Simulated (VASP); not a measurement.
A run of VASP 6.6.1 is set up as follows.

POSCAR

```
BAs
1.0
    3.3073097262      0.0000000000      0.0000000000
   -1.6536548631      2.8642142411      0.0000000000
    0.0000000000      0.0000000000     22.7800000000
B As
1 1
Direct
    0.3333333333      0.6666666667      0.3212957844
    0.6666666667      0.3333333333      0.3207013632
```

The input INCAR.step1:

```
SYSTEM = BAs
PREC = Accurate
ENCUT = 460
ISMEAR = 0
SIGMA = 0.04
LREAL = .False.
LASPH = .True.
NELM = 120
LDIPOL = .True.
IDIPOL = 3
DIPOL = 0.5 0.5 0.321
NBANDS = 11
GGA = PE
ALGO = Normal
EDIFF = 1E-5
LWAVE = .True.
LCHARG = .False.
GGA_COMPAT = .False.
NELMDL = -8
```

Contents of INCAR.step2:

```
SYSTEM = BAs
PREC = Accurate
ENCUT = 460
EDIFF = 1E-6
ISMEAR = 0
SIGMA = 0.04
LREAL = .False.
LASPH = .True.
NELM = 120
ALGO = Normal
ISIF = 2
LWAVE = .False.
LCHARG = .False.
LDIPOL = .True.
IDIPOL = 3
DIPOL = 0.5 0.5 0.321
METAGGA = R2SCAN
LMIXTAU = .True.
LUSE_VDW = .True.
IVDW_NL = 2
BPARAM = 11.95
CPARAM = 0.0093
NBANDS = 11
ISTART = 1
GGA_COMPAT = .False.
```

The input KPOINTS:

```
regular mesh
0
Gamma
  12 12 1
  0 0 0
```

Potentials or basis: VASP PAW PBE potentials, release 64 (B, As).

Launch:

```console
$ cat potpaw_PBE.64/B/POTCAR potpaw_PBE.64/As/POTCAR > POTCAR
$ cp INCAR.step1 INCAR
$ mpirun -np 1 vasp_std > vasp.out
$ cp INCAR.step2 INCAR
$ mpirun -np 1 vasp_std > vasp.out
```

Question: Predict the largest force.

Answer: 0.014 eV/Å.

Question: Predict the band gap on the k mesh.

Answer: 0.93 eV, direct.

Forces in eV/Å, atoms in the order of the input:
```
B    0.000  0.000 -0.014
As   0.000  0.000  0.014
```

Caveat: the PAW data sets were made with another functional, which shifts forces and pressure a little.

Run time: the VASP run behind this (2 atoms in its input) took 3.2 min of wall time on one MPI rank of Intel Xeon Platinum 8488C (Sapphire Rapids). The host was shared with other jobs, which can slow a run.
